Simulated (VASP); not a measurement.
# ZnSi6O16 (a cell with a defect) in VASP: settings compared

ZnSi6O16 (a cell with a defect) is run at these levels: LDA, r2SCAN; tasks: single point.

Program: VASP 6.6.1. These are calculated values, not measurements. Logs are shortened: lines on timing, memory, paths and dates and some standing lists are left out, and cuts for length are marked.

### Step 1. The cell of the first run

The cell holds a defect, 23 atoms: a = 8.726 Å, b = 8.726 Å, c = 7.186 Å, α = 65.69°, β = 65.69°, γ = 48.63°.

### Step 2. Single point, LDA

INCAR reads:

```
ALGO = Normal
EDIFF = 1E-6
ENCUT = 520
GGA_COMPAT = F
ISIF = 2
ISMEAR = -1
LASPH = T
LCHARG = F
LREAL = F
LWAVE = F
NBANDS = 83
NELECT = 136.0
NELM = 120
PREC = Accurate
SIGMA = 0.01
```

KPOINTS reads:

```
Automatic mesh
0
Gamma
  1 1 1
  0.25 0.25 0.25
```

POSCAR reads:

```
ZnSi6O16
1.0
    0.0000000000      5.0813926200      7.0944097500
    5.0813926200      0.0000000000      7.0944097500
    5.0813926200      5.0813926200      0.0000000000
Si Zn O
6 1 16
Direct
    0.2761243600      0.2394263600      0.4971737500
    0.7589860800      0.7281657300      1.0160493500
    0.6233053500      0.1040698400      0.6424847400
    0.3752975700      0.8718941100      0.3882559200
    0.8811005100      0.3663922100      0.8806697700
    0.0136842300     -0.0077474900      0.2395635500
    0.4499810700      0.5156540400     -0.1672553600
    0.0611752200      0.3598456900      0.6757625300
    0.5232088600      0.8778219300      0.1566348600
    0.4899147500      0.3194639700      0.7090703700
    1.0486840100      0.8376742400      0.1264274900
    0.4702370200      0.0611585400      0.6302006700
    0.9459119100      0.5804861000      1.1262808500
    0.2006946600      0.8650169800      0.3609806700
    0.7413934500      0.3169152900      0.8678898300
    0.0072400500      0.1915185900      0.0747942500
    0.5000428200      0.6815707200      0.5585051000
    0.2386567700      0.1000182700      0.4436193100
    0.7300055900      0.5997112900      0.9298272500
    0.2370895500      0.7829105800      0.9496722500
    0.7952838300      0.0744252500      0.4132970700
    0.3349367500      0.3748548900      0.3078084200
    0.7717076200      0.9004806400      0.8053318000
```

Potentials or basis: VASP PAW LDA potentials, release 64 (Si, Zn, O).

Started as:

```sh
$ cat potpaw_LDA.64/Si/POTCAR potpaw_LDA.64/Zn/POTCAR potpaw_LDA.64/O/POTCAR > POTCAR
$ mpirun -np 1 vasp_std > vasp.out
```

OUTCAR:

```text
EDIFF = 1E-6
   ENCUT = 520
   ISIF = 2
   ISMEAR = -1
   LASPH = T
   LREAL = F
   NELECT = 136.0
   NELM = 120
   PREC = Accurate

 ion  position               nearest neighbor table
   1  0.276  0.239  0.497-  22 1.55  18 1.66   8 1.67  12 1.68   3 2.92   4 3.08
   2  0.759  0.728  0.016-  13 1.55  23 1.67  19 1.67   9 1.67   5 3.05   3 3.10   4 3.13
   3  0.623  0.104  0.642-  10 1.58  23 1.64  12 1.65  21 1.68   1 2.92   2 3.10
   4  0.375  0.872  0.388-  17 1.57  18 1.63   9 1.64  14 1.66   1 3.08   6 3.11   2 3.13
   5  0.881  0.366  0.881-  15 1.58  19 1.63   8 1.64  16 1.67   6 3.03   2 3.05
   6  0.014  0.992  0.240-  14 1.62  16 1.63  21 1.64  11 1.65   5 3.03   4 3.11
   7  0.450  0.516  0.833-  15 1.97  17 1.99  10 2.01  20 2.05
   8  0.061  0.360  0.676-   5 1.64   1 1.67
   9  0.523  0.878  0.157-   4 1.64   2 1.67
  10  0.490  0.319  0.709-   3 1.58   7 2.01
  11  0.049  0.838  0.126-  20 1.51   6 1.65
  12  0.470  0.061  0.630-   3 1.65   1 1.68
  13  0.946  0.580  0.126-   2 1.55
  14  0.201  0.865  0.361-   6 1.62   4 1.66
  15  0.741  0.317  0.868-   5 1.58   7 1.97
  16  0.007  0.192  0.075-   6 1.63   5 1.67
  17  0.500  0.682  0.559-   4 1.57   7 1.99
  18  0.239  0.100  0.444-   4 1.63   1 1.66
  19  0.730  0.600  0.930-   5 1.63   2 1.67
  20  0.237  0.783  0.950-  11 1.51   7 2.05
  21  0.795  0.074  0.413-   6 1.64   3 1.68
  22  0.335  0.375  0.308-   1 1.55
  23  0.772  0.900  0.805-   3 1.64   2 1.67

  LATTYP: Found a body centered tetragonal cell.
 ALAT       =     7.1861743589
 C/A-ratio  =     1.9744607897

  Lattice vectors:

 A1 = (  -5.0813926200,   0.0000000000,   7.0944097500)
 A2 = (   5.0813926200,   0.0000000000,   7.0944097500)
 A3 = (   0.0000000000,   5.0813926200,  -7.0944097500)

Analysis of symmetry for initial positions (statically):
=====================================================================
 Subroutine PRICEL returns:
 Original cell was already a primitive cell.

 Routine SETGRP: Setting up the symmetry group for a
 body centered tetragonal supercell.

 Subroutine GETGRP returns: Found  1 space group operations
 (whereof  1 operations were pure point group operations)
 out of a pool of 16 trial point group operations.

The static configuration has the point symmetry C_1 .

Analysis of symmetry for dynamics (positions and initial velocities):
=====================================================================
 Subroutine PRICEL returns:
 Original cell was already a primitive cell.

 Routine SETGRP: Setting up the symmetry group for a
 body centered tetragonal supercell.

 Subroutine GETGRP returns: Found  1 space group operations
 (whereof  1 operations were pure point group operations)
 out of a pool of 16 trial point group operations.

The dynamic configuration has the point symmetry C_1 .

 Subroutine INISYM returns: Found  1 space group operations
 (whereof  1 operations are pure point group operations),
 and found     1 'primitive' translations

----------------------------------------------------------------------------------------

                                     Primitive cell

  volume of cell :     366.3631

  direct lattice vectors                    reciprocal lattice vectors
     0.000000000  5.081392620  7.094409750    -0.098398222  0.098398222  0.070478027
     5.081392620  0.000000000  7.094409750     0.098398222 -0.098398222  0.070478027
     5.081392620  5.081392620  0.000000000     0.098398222  0.098398222 -0.070478027

  length of vectors
     8.726465531  8.726465531  7.186174359     0.155985809  0.155985809  0.155985809

  position of ions in fractional coordinates (direct lattice)
     0.276124360  0.239426360  0.497173750
     0.758986080  0.728165730  0.016049350
     0.623305350  0.104069840  0.642484740
     0.375297570  0.871894110  0.388255920
     0.881100510  0.366392210  0.880669770
     0.013684230  0.992252510  0.239563550
[... 15 lines left out ...]
     0.334936750  0.374854890  0.307808420
     0.771707620  0.900480640  0.805331800

  ion indices of the primitive-cell ions
   primitive index   ion index
                 1           1
                 2           2
                 3           3
                 4           4
                 5           5
                 6           6
[... 15 lines left out ...]
                22          22
                23          23

----------------------------------------------------------------------------------------

 KPOINTS: Automatic mesh

Automatic generation of k-mesh.
 Grid dimensions read from file:
 generate k-points for:    1    1    1

 Generating k-lattice:

  Cartesian coordinates                     Fractional coordinates (reciprocal lattice)
    -0.098398222  0.098398222  0.070478027     1.000000000  0.000000000  0.000000000
     0.098398222 -0.098398222  0.070478027     0.000000000  1.000000000  0.000000000
     0.098398222  0.098398222 -0.070478027    -0.000000000 -0.000000000  1.000000000

  Length of vectors
     0.155985809  0.155985809  0.155985809

  Shift w.r.t. Gamma in fractional coordinates (k-lattice)
     0.250000000  0.250000000  0.250000000

 Subroutine IBZKPT returns following result:
 ===========================================

 Found      4 irreducible k-points:

 Following reciprocal coordinates:
            Coordinates               Weight
  0.250000  0.250000  0.250000      2.000000
  0.250000  0.000000  0.000000      2.000000
  0.000000  0.000000 -0.250000      2.000000
  0.000000  0.250000  0.000000      2.000000
   k-points           NKPTS =      4   k-points in BZ     NKDIM =      4   number of bands    NBANDS=     83
   number of dos      NEDOS =    301   number of ions     NIONS =     23
   total plane-waves  NPLWV = 264600
   dimension x,y,z NGX =    70 NGY =   70 NGZ =   54
   dimension x,y,z NGXF=   140 NGYF=  140 NGZF=  108
   ions per type =               6   1  16
   NGX,Y,Z   is equivalent  to a cutoff of  13.34, 13.34, 12.49 a.u.
   NGXF,Y,Z  is equivalent  to a cutoff of  26.67, 26.67, 24.98 a.u.
 SYSTEM =  unknown system
   PREC   = accura    normal or accurate (medium, high low for compatibility)
   ISTART =      0    job   : 0-new  1-cont  2-samecut
   ICHARG =      2    charge: 1-file 2-atom 10-const
   ISPIN  =      1    spin polarized calculation?
   LNONCOLLINEAR =      F non collinear calculations
   LSORBIT =      F    spin-orbit coupling
   LASPH  =      T    aspherical Exc in radial PAW
   ENCUT  =  520.0 eV  38.22 Ry    6.18 a.u.  16.23 16.23 13.36*2*pi/ulx,y,z
   NELM   =    120;   NELMIN=  2; NELMDL= -5     # of ELM steps
   EDIFF  = 0.1E-05   stopping-criterion for ELM
   LREAL  =      F    real-space projection
   EDIFFG = 0.1E-04   stopping-criterion for IOM
   NSW    =      0    number of steps for IOM
   IBRION =     -1    ionic relax: 0-MD 1-quasi-New 2-CG
   NFREE  =      0    steps in history (QN), initial steepest desc. (CG)
   ISIF   =      2    stress and relaxation
   ISYM   =      2    0-nonsym 1-usesym 2-fastsym
   POTIM  = 0.5000    time-step for ionic-motion
   TEBEG  =    0.0;   TEEND  =   0.0 temperature during run
   PSTRESS=    0.0 pullay stress
   NELECT =     136.0000    total number of electrons
   NUPDOWN=      -1.0000    fix difference up-down
   EMIN   =  10.00;   EMAX   =-10.00  energy-range for DOS
   EFERMI =   0.00;   METHOD = LEGACY
   ISMEAR =    -1;   SIGMA  =   0.01  broadening in eV -4-tet -1-fermi 0-gaus
   EFERMI_NEDOS =   21; number of points for ismear=-14 and -15
   IALGO  =     38    algorithm
   IMIX   =      4    mixing-type and parameters
     AMIX     =   0.40;   BMIX     =  1.00
     AMIX_MAG =   1.60;   BMIX_MAG =  1.00
  volume/ion in A,a.u.               =      15.93       107.49
  Fermi-wavevector in a.u.,A,eV,Ry     =   1.176568  2.223392 18.834727  1.384313
  Thomas-Fermi vector in A             =   2.312930
   LORBIT       =      0    0 simple, 1 ext, 2 COOP (PROOUT), +10 PAW based schemes
   GGA     = CA    functional components
   LHFCALC =     F    Hartree Fock is set to
   AEXX    =    0.0000 exact exchange contribution
   IVDW    =     0    specifies the selected vdW correction
   LEPSILON=     F    determine dielectric tensor
   LRPA    =     F    only Hartree local field effects (RPA)
 non-spin polarized calculation
  energy-cutoff  :      520.00
  volume of cell :      366.36
 maximum number of plane-waves:      9873
 NGX is ok and might be reduce to    70
   NGX = 33   NGY = 33   NGZ = 27

 number of electron     136.0000002 magnetization

 Free energy of the ion-electron system (eV)
  ---------------------------------------------------
  ext. energy  EPLUGINS =         0.00000000
  ---------------------------------------------------
  free energy    TOTEN  =      -175.14529932 eV

  energy without entropy =     -175.14529932  energy(sigma->0) =     -175.14529932

 E-fermi :   0.5423     XC(G=0):  -8.8403

 val. band max:        0.2693907057   @ k =   0.2500   0.0000   0.0000
 cond. band min:       3.3198610089   @ k =   0.2500   0.0000   0.0000
 fundamental gap:      3.0504703032
 Fermi energy:         0.5422807275

 k-point     1 :       0.2500    0.2500    0.2500
  band No.  band energies     occupation
      1     -20.6586      2.00000
      2     -20.0735      2.00000
      3     -19.7526      2.00000
      4     -19.5505      2.00000
      5     -19.4341      2.00000
      6     -19.1537      2.00000
[... 72 lines left out ...]
     79       7.7188      0.00000
     80       7.7886      0.00000

 k-point     2 :       0.2500    0.0000    0.0000
  band No.  band energies     occupation
      1     -20.6561      2.00000
      2     -20.0650      2.00000
      3     -19.7565      2.00000
      4     -19.6650      2.00000
      5     -19.2806      2.00000
      6     -19.1647      2.00000
[... 72 lines left out ...]
     79       7.7672      0.00000
     80       7.8901      0.00000

 k-point     3 :       0.0000    0.0000   -0.2500
  band No.  band energies     occupation
      1     -20.6538      2.00000
      2     -20.0681      2.00000
      3     -19.7537      2.00000
      4     -19.6754      2.00000
      5     -19.2668      2.00000
      6     -19.1692      2.00000
[... 72 lines left out ...]
     79       7.8110      0.00000
     80       7.8791      0.00000

 k-point     4 :       0.0000    0.2500    0.0000
  band No.  band energies     occupation
      1     -20.6612      2.00000
      2     -20.0719      2.00000
      3     -19.7391      2.00000
      4     -19.5608      2.00000
      5     -19.4284      2.00000
      6     -19.1646      2.00000
[... 72 lines left out ...]
     79       7.8129      0.00000
     80       7.9498      0.00000
 [bands above 80 left out]

------------------------ aborting loop because EDIFF is reached ----------------------------------------

  FORCE on cell =-STRESS in cart. coord.  units (eV):
  Direction    XX          YY          ZZ          XY          YZ          ZX
  --------------------------------------------------------------------------------------
  -------------------------------------------------------------------------------------
  Total        3.1572825     16.5419942     14.0938183      0.5573845      1.2641901      4.2962245
  in kB       13.8074111     72.3413615     61.6350114      2.4375509      5.5285492     18.7882262
  external PRESSURE =      49.2612613 kB  Pullay stress =       0.0000000 kB

 VOLUME and BASIS-vectors are now :
 -----------------------------------------------------------------------------
  energy-cutoff  :      520.00
  volume of cell :      366.36
      direct lattice vectors                 reciprocal lattice vectors
     0.000000000  5.081392620  7.094409750    -0.098398222  0.098398222  0.070478027
     5.081392620  0.000000000  7.094409750     0.098398222 -0.098398222  0.070478027
     5.081392620  5.081392620  0.000000000     0.098398222  0.098398222 -0.070478027

 POSITION                                       TOTAL-FORCE (eV/Angst)
 -----------------------------------------------------------------------------------
      3.74295      3.92943      3.65753         0.021022      0.010681     -0.138552
      3.78165      3.93826     10.55046        -0.001370     -0.144808     -0.003371
      3.79354      6.43198      5.16030        -0.049365      0.035758     -0.014936
      6.40332      3.87992      8.84809         0.031703     -0.105109     -0.035491
      6.33681      8.95225      8.85022         0.026476      0.013493      0.033582
      6.25934      1.28685      7.13653         0.050638      0.050667      0.009726
[... 15 lines left out ...]
      3.46888      3.26604      5.03555         0.072460      0.158250     -0.343063
      8.66790      8.01356     11.86319         0.113112     -0.230652     -0.316857
 -----------------------------------------------------------------------------------
    total drift:                                0.000875      0.000649     -0.000743

  FREE ENERGIE OF THE ION-ELECTRON SYSTEM (eV)
  ---------------------------------------------------
  free  energy   TOTEN  =      -175.1452993217 eV

  energy  without entropy=     -175.1452993217  energy(sigma->0) =     -175.14529932
```

Wall time 3.3 min (1 thread of Intel Xeon 8481C, shared host); peak memory 0.47 GiB.

Results:

| Property | Result |
| --- | --- |
| Free energy | -175.1453 eV |
| Largest force | 0.538 eV/Å |

Forces in eV/Å, atoms in the order of the input:
```
Si   0.021  0.011 -0.139
Si  -0.001 -0.145 -0.003
Si  -0.049  0.036 -0.015
Si   0.032 -0.105 -0.035
Si   0.026  0.013  0.034
Si   0.051  0.051  0.010
Zn  -0.238 -0.014  0.309
O   -0.167  0.131 -0.202
O   -0.109  0.250 -0.165
O   -0.122  0.245  0.082
O   -0.085  0.168  0.504
O    0.160 -0.244  0.365
O    0.058 -0.424 -0.067
O    0.071 -0.227  0.321
O    0.298 -0.136  0.233
O   -0.100 -0.222 -0.320
O    0.184 -0.189 -0.219
O   -0.143  0.316  0.176
O   -0.095  0.345  0.177
O    0.054  0.049 -0.370
O   -0.029  0.162 -0.014
O    0.072  0.158 -0.343
O    0.113 -0.231 -0.317
```

Caveat: the cell carries a net charge on a neutralising background, which shifts energy and pressure; the cell is charged against a uniform background, so pressure and absolute levels hang on convention.

### Step 3. Single point, r2SCAN

POSCAR reads:

```
ZnSi6O16
1.0
    0.0000000000      5.0813926200      7.0944097500
    5.0813926200      0.0000000000      7.0944097500
    5.0813926200      5.0813926200      0.0000000000
Si Zn O
6 1 16
Direct
    0.2867366300      0.2485872000      0.4680655500
    0.7706621100      0.7089091200      1.0120529600
    0.6077124000      0.1293757000      0.6602728300
    0.3677657100      0.8641006200      0.4131593500
    0.8976841700      0.3577498000      0.8505432200
   -0.0084288500      0.0162779100      0.2494861800
    0.2694361300      0.5182601300     -0.0276875700
    0.0856337400      0.3646684800      0.6542203700
    0.5785448500      0.7839106300      0.2213933800
    0.4401203000      0.3324390400      0.7567547300
    0.9875354300      0.8747427600      0.1663801100
    0.4900894600      0.0821505000      0.5820877500
    0.9944935900      0.5629402800      1.0620774800
    0.2013137100      0.8753474600      0.3465932600
    0.7900905900      0.2994951700      0.7960758500
    0.0004773800      0.2023923000      0.0663566400
    0.4220173300      0.7170072400      0.6344438700
    0.2613712100      0.1067449100      0.4037889900
    0.7414582000      0.5924896400      0.9118297700
    0.2038296100      0.7956976700      0.9005318300
    0.7906003200      0.1212222800      0.4471916900
    0.3278688500      0.3920469000      0.2629588000
    0.7295971500      0.9201213400      0.8358905300
```

INCAR.step1 reads:

```
PREC = Accurate
ENCUT = 580
ISMEAR = -1
SIGMA = 0.01
LREAL = False
LASPH = True
NELM = 120
NBANDS = 83
NELECT = 136.0
GGA = PE
ALGO = Normal
EDIFF = 1E-5
LWAVE = True
LCHARG = False
GGA_COMPAT = False
```

INCAR.step2 reads:

```
PREC = Accurate
ENCUT = 580
EDIFF = 1E-6
ISMEAR = -1
SIGMA = 0.01
LREAL = False
LASPH = True
NELM = 120
ALGO = Normal
ISIF = 2
LWAVE = False
LCHARG = True
METAGGA = R2SCAN
LMIXTAU = True
LELF = True
LVHAR = True
NBANDS = 83
NELECT = 136.0
ISTART = 1
GGA_COMPAT = False
```

KPOINTS is that of step 2.

Potentials or basis: VASP PAW PBE potentials, release 64 (Si, Zn, O).

Started as:

```sh
$ cat potpaw_PBE.64/Si/POTCAR potpaw_PBE.64/Zn/POTCAR potpaw_PBE.64/O/POTCAR > POTCAR
$ cp INCAR.step1 INCAR
$ mpirun -np 1 vasp_std > vasp.out
$ cp INCAR.step2 INCAR
$ mpirun -np 1 vasp_std > vasp.out
```

It took 18 min on 1 thread of Intel Xeon (Emerald Rapids), shared host; peak memory 0.72 GiB.

The run converged. Its results:

* Free energy: -206.5736 eV
* Largest force: 0.455 eV/Å

Forces in eV/Å, atoms in the order of the input:
```
Si  -0.064 -0.013 -0.050
Si   0.031 -0.029  0.003
Si  -0.047  0.068 -0.024
Si  -0.018  0.004 -0.054
Si   0.068 -0.005  0.044
Si  -0.022  0.088 -0.028
Zn   0.007  0.019 -0.043
O   -0.182  0.037 -0.202
O   -0.034 -0.088 -0.006
O   -0.268  0.137 -0.101
O    0.200  0.125  0.342
O    0.260 -0.204  0.232
O    0.040 -0.326  0.022
O    0.153 -0.117  0.186
O    0.171  0.277  0.318
O   -0.102 -0.217 -0.268
O    0.007 -0.424  0.103
O   -0.019  0.309  0.064
O   -0.103  0.352  0.133
O    0.003  0.019 -0.040
O   -0.081  0.043 -0.141
O    0.007  0.063 -0.327
O   -0.006 -0.119 -0.164
```

Levels at points of the mesh, in eV from the Fermi level:
| k point | band 65 | band 66 | band 67 | band 68 | band 69 | band 70 | band 71 | band 72 |
| --- | --- | --- | --- | --- | --- | --- | --- | --- |
| (0.25, 0.25, 0.25) | -0.84 | -0.60 | -0.42 | -0.33 | 1.72 | 4.24 | 6.24 | 6.73 |

Caveat: the cell carries a net charge on a neutralising background, which shifts energy and pressure; the cell is charged against a uniform background, so pressure and absolute levels hang on convention; the PAW data sets were made with another functional, which shifts forces and pressure a little.
